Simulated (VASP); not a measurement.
# BN: relaxation of cell and atoms with PBE

Crystal: BN.

```
B N
1.0
     2.54773    0.00000    0.00000
    -1.27387    2.20640    0.00000
     0.00000    0.00000    4.21337
B N
2 2
Direct
  0.66667 0.33333 0.00022
  0.33333 0.66667 0.50022
  0.66667 0.33333 0.37478
  0.33333 0.66667 0.87478
```

```yaml
Program: VASP 6.6.1
Task: relaxation of cell and atoms
Functional: PBE
Potentials_or_basis: VASP PAW PBE potentials, release 64 (B, N)
Cutoff: 600 eV
k_mesh: 18 × 18 × 8
Occupations: gaussian, width 0.02 eV
Spin: no spin polarisation
Target_pressure: 1e-06 GPa
Dipole_correction: no
Further_INCAR_settings: ALGO = Normal; EDIFF = 1e-07; IBRION = 2; EDIFFG = -0.004; NSW = 70; ISIF = 3
```

| Item | Value |
| --- | --- |
| Relaxed volume | 5.97 Å³/atom |
| Relaxed cell | a = 2.554 Å, b = 2.554 Å, c = 4.224 Å, α = 90.00°, β = 90.00°, γ = 120.00° |
| Space group after relaxing (to 0.1 Å) | P6_3mc (No. 186) |
| Energy change on relaxing (the run minimises the enthalpy) | -0.4 meV/atom |
| Ionic steps | 6 |
| Pressure after relaxing | 0.0 GPa |
| Band gap on the k mesh | 5.21 eV (least direct gap 8.23 eV) |

Step by step:
```csv
step,energy change (eV),largest force (eV/Å),pressure (GPa),volume (Å³)
1,0.0000,0.0018,2.98,23.68
2,0.0001,0.0139,-2.97,24.06
3,-0.0017,0.0060,0.00,23.87
4,-0.0017,0.0062,-0.05,23.88
5,-0.0017,0.0063,0.04,23.87
6,-0.0017,0.0002,0.00,23.87
```

Final structure:
```
B N
1.0
     2.55446    0.00000    0.00000
    -1.27723    2.21223    0.00000
     0.00000    0.00000    4.22435
B N
2 2
Direct
  0.66667 0.33333 0.00020
  0.33333 0.66667 0.50020
  0.66667 0.33333 0.37480
  0.33333 0.66667 0.87480
```

Levels at points of the mesh, in eV from the valence-band top:
```
           k point  band 5  band 6  band 7  band 8  band 9  band 10  band 11  band 12
(0.00, 0.00, 0.00)   -2.10   -0.26    0.00    0.00    8.33     8.33     8.55     9.41
(0.50, 0.00, 0.00)   -6.85   -4.93   -4.36   -2.09    6.68     7.94    10.56    11.39
(0.00, 0.00, 0.50)   -1.16   -1.16   -1.16   -1.16    9.40     9.40     9.88     9.88
(0.50, 0.00, 0.50)   -3.73   -3.73   -3.53   -3.53    6.56     6.56     9.97     9.97
```

Wall time 2.3 min on 1 thread of Intel Xeon 8481C (shared host), peak memory 0.18 GiB.

Caveat: the cell is relaxed towards a set pressure, so the run minimises the enthalpy, not the energy. PBE usually gives volumes a little too large and moduli too small.
